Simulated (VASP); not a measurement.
# P (Im-3m) in VASP: notebook

P is run at these levels: PBEsol+D4; tasks: relaxation of cell and atoms.

Program: VASP 6.6.1. These are calculated values, not measurements. Logs are shortened: lines on timing, memory, paths and dates and some standing lists are left out, and cuts for length are marked.

### Step 1. The cell of the first run

The structure is cubic, space group Im-3m (No. 229). Conventional cell: a = 2.481 Å, b = 2.481 Å, c = 2.481 Å, α = 90.00°, β = 90.00°, γ = 90.00°. P (site symmetry m-3m) has 14 P at 2.15 to 2.48 Å within 2.8 Å.

This isn't the form of P at room conditions, which is orthorhombic.

### Step 2. Relaxation of cell and atoms, PBEsol+D4, target pressure 300 GPa, at which the enthalpy is minimised

The input, INCAR:

```
PREC = Accurate
ENCUT = 500
EDIFF = 1E-7
ISMEAR = 0
SIGMA = 0.1
LREAL = F
LASPH = T
NELM = 120
ALGO = Normal
ISIF = 3
LWAVE = F
LCHARG = F
GGA = PS
IVDW = 13
IBRION = 2
NSW = 70
EDIFFG = -0.004
PSTRESS = 3000.0
GGA_COMPAT = F
NELMIN = 4
```

The input, KPOINTS:

```
Automatic mesh
0
Gamma
  24 24 24
```

The input, POSCAR:

```
P
1.0
   -1.2403561332      1.2403561332      1.2403561332
    1.2403561332     -1.2403561332      1.2403561332
    1.2403561332      1.2403561332     -1.2403561332
P
1
Direct
    0.0000000000      0.0000000000      0.0000000000
```

Potentials or basis: VASP PAW PBE potentials, release 64 (P).

On the command line:

```sh
$ cat potpaw_PBE.64/P/POTCAR > POTCAR
$ mpirun -np 1 vasp_std > vasp.out
```

OUTCAR:

```text
PREC = Accurate
   ENCUT = 500
   EDIFF = 1E-7
   ISMEAR = 0
   LREAL = F
   LASPH = T
   NELM = 120
   ISIF = 3
   GGA = PS
   IVDW = 13
   IBRION = 2
   NSW = 70
   EDIFFG = -0.004
   PSTRESS = 3000.0
   NELMIN = 4

 ion  position               nearest neighbor table
   1  0.000  0.000  0.000-

  LATTYP: Found a body centered cubic cell.
 ALAT       =     2.4807122664

  Lattice vectors:

 A1 = (  -1.2403561332,   1.2403561332,   1.2403561332)
 A2 = (   1.2403561332,  -1.2403561332,   1.2403561332)
 A3 = (   1.2403561332,   1.2403561332,  -1.2403561332)

Analysis of symmetry for initial positions (statically):
=====================================================================
 Subroutine PRICEL returns:
 Original cell was already a primitive cell.

 Routine SETGRP: Setting up the symmetry group for a
 body centered cubic supercell.

 Subroutine GETGRP returns: Found 48 space group operations
 (whereof 48 operations were pure point group operations)
 out of a pool of 48 trial point group operations.

The static configuration has the point symmetry O_h .

Analysis of symmetry for dynamics (positions and initial velocities):
=====================================================================
 Subroutine PRICEL returns:
 Original cell was already a primitive cell.

 Routine SETGRP: Setting up the symmetry group for a
 body centered cubic supercell.

 Subroutine GETGRP returns: Found 48 space group operations
 (whereof 48 operations were pure point group operations)
 out of a pool of 48 trial point group operations.

The dynamic configuration has the point symmetry O_h .

 Subroutine INISYM returns: Found 48 space group operations
 (whereof 48 operations are pure point group operations),
 and found     1 'primitive' translations

----------------------------------------------------------------------------------------

                                     Primitive cell

  volume of cell :       7.6331

  direct lattice vectors                    reciprocal lattice vectors
    -1.240356133  1.240356133  1.240356133     0.000000000  0.403110032  0.403110032
     1.240356133 -1.240356133  1.240356133     0.403110032  0.000000000  0.403110032
     1.240356133  1.240356133 -1.240356133     0.403110032  0.403110032  0.000000000

  length of vectors
     2.148359842  2.148359842  2.148359842     0.570083674  0.570083674  0.570083674

  position of ions in fractional coordinates (direct lattice)
     0.000000000  0.000000000  0.000000000

[... 69 lines left out ...]
   ISPIN  =      1    spin polarized calculation?
   LNONCOLLINEAR =      F non collinear calculations
   LSORBIT =      F    spin-orbit coupling
   LASPH  =      T    aspherical Exc in radial PAW
   ENCUT  =  500.0 eV  36.75 Ry    6.06 a.u.   3.92  3.92  3.92*2*pi/ulx,y,z
   NELM   =    120;   NELMIN=  4; NELMDL= -5     # of ELM steps
   EDIFF  = 0.1E-06   stopping-criterion for ELM
   LREAL  =      F    real-space projection
   EDIFFG = -.4E-02   stopping-criterion for IOM
   NSW    =     70    number of steps for IOM
   IBRION =      2    ionic relax: 0-MD 1-quasi-New 2-CG
   NFREE  =      1    steps in history (QN), initial steepest desc. (CG)
   ISIF   =      3    stress and relaxation
   ISYM   =      2    0-nonsym 1-usesym 2-fastsym
   POTIM  = 0.5000    time-step for ionic-motion
   TEBEG  =    0.0;   TEEND  =   0.0 temperature during run
   PSTRESS= 3000.0 pullay stress
   NELECT =       5.0000    total number of electrons
   NUPDOWN=      -1.0000    fix difference up-down
   EMIN   =  10.00;   EMAX   =-10.00  energy-range for DOS
   EFERMI =   0.00;   METHOD = LEGACY
   ISMEAR =     0;   SIGMA  =   0.10  broadening in eV -4-tet -1-fermi 0-gaus
   EFERMI_NEDOS =   21; number of points for ismear=-14 and -15
   IALGO  =     38    algorithm
   IMIX   =      4    mixing-type and parameters
     AMIX     =   0.40;   BMIX     =  1.00
     AMIX_MAG =   1.60;   BMIX_MAG =  1.00
  volume/ion in A,a.u.               =       7.63        51.51
  Fermi-wavevector in a.u.,A,eV,Ry     =   1.421778  2.686771 27.503531  2.021452
  Thomas-Fermi vector in A             =   2.542552
   LORBIT       =      0    0 simple, 1 ext, 2 COOP (PROOUT), +10 PAW based schemes
   GGA     = PS    functional components
   LHFCALC =     F    Hartree Fock is set to
   AEXX    =    0.0000 exact exchange contribution
   IVDW    =    13    specifies the selected vdW correction
   LEPSILON=     F    determine dielectric tensor
   LRPA    =     F    only Hartree local field effects (RPA)
 conjugate gradient relaxation of ions
 non-spin polarized calculation
 Gauss-broadening in eV      SIGMA  =   0.10
  energy-cutoff  :      500.00
  volume of cell :        7.63
 maximum number of plane-waves:       206
   NGX =  7   NGY =  7   NGZ =  7

--------------------------------------- Ionic step        1  -------------------------------------------

 number of electron       5.0000000 magnetization

 Free energy of the ion-electron system (eV)
  ---------------------------------------------------
  ext. energy  EPLUGINS =         0.00000000
  ---------------------------------------------------
  free energy    TOTEN  =        -2.84043768 eV

  energy without entropy =       -2.83893522  energy(sigma->0) =       -2.83968645

------------------------ aborting loop because EDIFF is reached ----------------------------------------

  DFT-D4 for vdW energy calculation

  Edisp (eV):   -0.50074
[... 110 lines left out ...]
  energy  without entropy=       -2.4959490566  energy(sigma->0) =       -2.49677669

  enthalpy is  TOTEN    =        10.7074374084 eV   P V=       13.2050417394

[... ionic steps 4 to 13 ...]

--------------------------------------- Ionic step       14  -------------------------------------------

 number of electron       4.9999999 magnetization

------------------------ aborting loop because EDIFF is reached ----------------------------------------
[... 77 lines left out ...]
--------------------------------------- Ionic step       16  -------------------------------------------

 number of electron       4.9999999 magnetization

 Free energy of the ion-electron system (eV)
  ---------------------------------------------------
  ext. energy  EPLUGINS =         0.00000000
  ---------------------------------------------------
  free energy    TOTEN  =        -1.57032104 eV

  energy without entropy =       -1.56893217  energy(sigma->0) =       -1.56962660

 E-fermi :  24.0640     XC(G=0): -15.0303

 val. band max:       24.0596400557   @ k =  -0.3750   0.4583   0.0833
 cond. band min:      24.0696069741   @ k =  -0.4583   0.5000   0.4167
 fundamental gap:      0.0099669183
 Fermi energy:        24.0640317625

 k-point     1 :       0.0000    0.0000    0.0000
  band No.  band energies     occupation
      1      -2.5361      2.00000
      2      38.5499      0.00000
      3      38.5499      0.00000
      4      38.5499      0.00000
      5      42.3047      0.00000
      6      42.3047      0.00000
[... 199 lines left out ...]
 k-point    24 :       0.4583    0.0417    0.0000
  band No.  band energies     occupation
      1       8.3878      2.00000
      2      10.9582      2.00000
      3      28.8592      0.00000
      4      30.8738      0.00000
      5      34.8072      0.00000
      6      37.9229      0.00000

 [... further k-points ...]

------------------------ aborting loop because EDIFF is reached ----------------------------------------

  DFT-D4 for vdW energy calculation

  Edisp (eV):   -0.54649
[... 28 lines left out ...]
  energy  without entropy=       -2.1154262339  energy(sigma->0) =       -2.11612067

  enthalpy is  TOTEN    =        10.6860633484 eV   P V=       12.8028784548

 reached required accuracy - stopping structural energy minimisation
```

CONTCAR:

```text
P
   1.00000000000000
    -1.1956727171106021    1.1956727171106027    1.1956727171106027
     1.1956727171106021   -1.1956727171106027    1.1956727171106027
     1.1956727171106021    1.1956727171106027   -1.1956727171106027
  P
     1
Direct
     0.0000000000000000    0.0000000000000000    0.0000000000000000

  0.00000000E+00  0.00000000E+00  0.00000000E+00
```

It took 2.1 min on 1 thread of Intel Xeon (Emerald Rapids), shared host; peak memory 0.13 GiB.

What came out:

```yaml
Free_energy: -2.1168 eV
Relaxed_volume: 6.84 Å³/atom
Relaxed_cell: a = 2.071 Å, b = 2.071 Å, c = 2.071 Å, α = 109.47°, β = 109.47°, γ = 109.47°
Space_group_after_relaxing_to_0.1_Å: Im-3m (No. 229)
Energy_change_on_relaxing_the_run_minimises_the_enthalpy: +1224.4 meV/atom
Ionic_steps: 16
Pressure_after_relaxing: 300.0 GPa
Band_gap_on_the_k_mesh: zero (an odd number of electrons rules out a gap without spin polarisation)
Dispersion_energy_per_atom: -0.546 eV
```

The path:
```csv
step,energy change (eV),largest force (eV/Å),pressure (GPa),volume (Å³)
1,0.0000,0.0000,199.57,7.63
2,20.5923,0.0000,2341.16,3.47
3,0.8436,0.0000,268.97,7.05
4,1.0733,0.0000,287.41,6.92
5,1.2302,0.0000,300.49,6.83
6,1.2014,0.0000,298.09,6.85
7,1.2036,0.0000,298.26,6.85
8,1.2100,0.0000,298.80,6.85
9,1.2101,0.0000,298.81,6.85
10,1.2104,0.0000,298.83,6.84
11,1.2109,0.0000,298.88,6.84
12,1.2121,0.0000,298.97,6.84
13,1.2143,0.0000,299.16,6.84
14,1.2188,0.0000,299.54,6.84
15,1.2278,0.0000,300.29,6.84
16,1.2244,0.0000,300.00,6.84
```

Final structure:
```yaml
crystal:
  lattice:
    - [-1.19567, 1.19567, 1.19567]
    - [1.19567, -1.19567, 1.19567]
    - [1.19567, 1.19567, -1.19567]
  atoms:
    - { symbol: P, position: [0.00000, 0.00000, 0.00000] }
```

Caveat: the cell is relaxed towards a set pressure, so the run minimises the enthalpy, not the energy; the PAW data sets were made with another functional, which shifts forces and pressure a little; an odd number of electrons without spin polarisation forces a metal; a magnetic or distorted state may lie lower.

### Step 3. Relaxation of cell and atoms, PBEsol+D4, target pressure 48 GPa, at which the enthalpy is minimised

This run uses another cell than the first one, of 8.64 Å³/atom.

The input, INCAR:

```
SYSTEM = P
ALGO = Normal
EDIFF = 1E-7
EDIFFG = -0.004
ENCUT = 500
GGA = PS
GGA_COMPAT = .False.
IBRION = 2
ISIF = 3
ISMEAR = 0
IVDW = 13
LASPH = .True.
LCHARG = .False.
LREAL = .False.
LWAVE = .False.
NELM = 120
NELMIN = 4
NSW = 70
PREC = Accurate
PSTRESS = 480.0
SIGMA = 0.1
```

The input, KPOINTS:

```
k-points
0
Gamma
  24 24 24
  0 0 0
```

The input, POSCAR:

```
P
1.0
   -1.2925810299      1.2925810299      1.2925810299
    1.2925810299     -1.2925810299      1.2925810299
    1.2925810299      1.2925810299     -1.2925810299
P
1
Direct
    0.0000000000      0.0000000000      0.0000000000
```

Potentials or basis: VASP PAW PBE potentials, release 64 (P).

On the command line:

```sh
$ cat potpaw_PBE.64/P/POTCAR > POTCAR
$ mpirun -np 1 vasp_std > vasp.out
```

Run time: 80 s. Hardware: 1 thread of Intel Xeon (Emerald Rapids), shared host; peak memory 0.13 GiB.

Results (log left out):

| Quantity | Value |
| --- | --- |
| Free energy | -5.1696 eV |
| Relaxed volume | 10.35 Å³/atom |
| Relaxed cell | a = 2.378 Å, b = 2.378 Å, c = 2.378 Å, α = 109.47°, β = 109.47°, γ = 109.47° |
| Space group after relaxing (to 0.1 Å) | Im-3m (No. 229) |
| Energy change on relaxing (the run minimises the enthalpy) | -845.4 meV/atom |
| Ionic steps | 21 |
| Pressure after relaxing | 48.0 GPa |
| Band gap on the k mesh | zero (an odd number of electrons rules out a gap without spin polarisation) |
| Dispersion energy per atom | -0.388 eV |

The path:
```csv
step,energy change (eV),largest force (eV/Å),pressure (GPa),volume (Å³)
1,0.0000,0.0000,119.94,8.64
2,-1.1686,0.0000,-8.41,14.45
3,-0.9017,0.0000,42.53,10.55
4,-0.8535,0.0000,47.21,10.38
5,-0.8426,0.0000,48.28,10.34
6,-0.8426,0.0000,48.28,10.34
7,-0.8427,0.0000,48.27,10.34
8,-0.8427,0.0000,48.27,10.34
9,-0.8427,0.0000,48.27,10.34
10,-0.8427,0.0000,48.27,10.34
11,-0.8427,0.0000,48.27,10.34
12,-0.8427,0.0000,48.27,10.34
13,-0.8427,0.0000,48.26,10.34
14,-0.8427,0.0000,48.26,10.34
15,-0.8428,0.0000,48.26,10.34
16,-0.8429,0.0000,48.25,10.34
17,-0.8431,0.0000,48.23,10.34
18,-0.8435,0.0000,48.18,10.34
19,-0.8444,0.0000,48.10,10.34
20,-0.8461,0.0000,47.94,10.35
21,-0.8454,0.0000,48.00,10.35
```

Final structure:
```
P
1.0
    -1.37278    1.37278    1.37278
     1.37278   -1.37278    1.37278
     1.37278    1.37278   -1.37278
P
1
Direct
  0.00000 0.00000 0.00000
```

Levels at points of the mesh, in eV from the Fermi level:
| k point | band 1 | band 2 | band 3 | band 4 | band 5 | band 6 |
| --- | --- | --- | --- | --- | --- | --- |
| (0.00, 0.00, 0.00) | -20.41 | 10.77 | 10.77 | 10.77 | 12.83 | 12.83 |
| (0.50, 0.00, 0.00) | -11.31 | -10.88 | 3.68 | 6.80 | 7.09 | 9.67 |
| (0.50, 0.50, 0.50) | -3.56 | -3.56 | -3.56 | -1.35 | 0.39 | 0.39 |

Caveat: the cell is relaxed towards a set pressure, so the run minimises the enthalpy, not the energy; the volume moved by over 15 % at a fixed basis, so the end points are rough; the PAW data sets were made with another functional, which shifts forces and pressure a little; an odd number of electrons without spin polarisation forces a metal; a magnetic or distorted state may lie lower.

(Continued in part 2 of 2.)

The gap in the log of VASP goes by the Fermi energy; the results here count the filled bands.